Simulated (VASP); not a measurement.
Crystal: In3PN2.

```
In P N
1.0
     2.20595   -6.42734    0.00000
     2.20595    6.42734    0.00000
     0.00000    0.00000    3.93514
In P N
3 1 2
Direct
  0.17026 0.82974 0.00000
  0.82974 0.17026 0.00000
  0.50000 0.50000 0.00000
  0.00000 0.00000 0.50000
  0.66522 0.33478 0.00000
  0.33478 0.66522 0.00000
```

The cell was generated, and may not be a known phase.

* Program: VASP 6.6.1
* Task: relaxation of cell and atoms
* Functional: PBE
* Potentials or basis: VASP PAW PBE potentials, release 64 (In_d, P, N)
* Cutoff: 600 eV
* k mesh: 3 × 3 × 3
* Occupations: gaussian, width 0.15 eV
* Spin: no spin polarisation

At the start: pressure 3.9 GPa; volume 18.60 Å³/atom.

Problem. Where does the relaxation end?

Solution. Over 7 steps the energy falls by 24.3 meV/atom and the volume is 18.79 Å³/atom (+1.0 %); space group Cmmm (No. 65, to 0.1 Å) before and after.

The path:
```csv
step,energy change (eV),largest force (eV/Å),pressure (GPa),volume (Å³)
1,0.0000,1.0413,3.87,111.59
2,-0.0393,0.2807,-4.47,118.89
3,-0.1271,0.2020,-1.17,115.36
4,-0.1271,0.2149,-1.10,115.28
5,-0.1420,0.0407,-0.29,113.60
6,-0.1439,0.0838,0.15,112.76
7,-0.1456,0.0730,-0.18,112.76
```

Final structure:
```
In P N
1.0
     2.22353   -6.60180    0.00000
     2.22353    6.60180    0.00000
     0.00000    0.00000    3.84070
In P N
3 1 2
Cartesian
  2.2235 4.3977 3.8407
  2.2235 -4.3977 0.0000
  2.2235 0.0000 0.0000
  0.0000 0.0000 1.9203
  2.2235 -2.1687 0.0000
  2.2235 2.1687 0.0000
```

Caveat: the k points lie up to 0.55 Å⁻¹ apart in the final cell; the relaxation stopped at a loose force limit of 0.08 eV/Å, so its end isn't a converged minimum.

The PBE cell relaxation behind this (6 atoms in its input) took 11 min on one MPI rank of Intel Xeon 8259CL. Launch command: `mpirun -np 1 vasp_std > vasp.out`. The host was shared, so the time is rough.
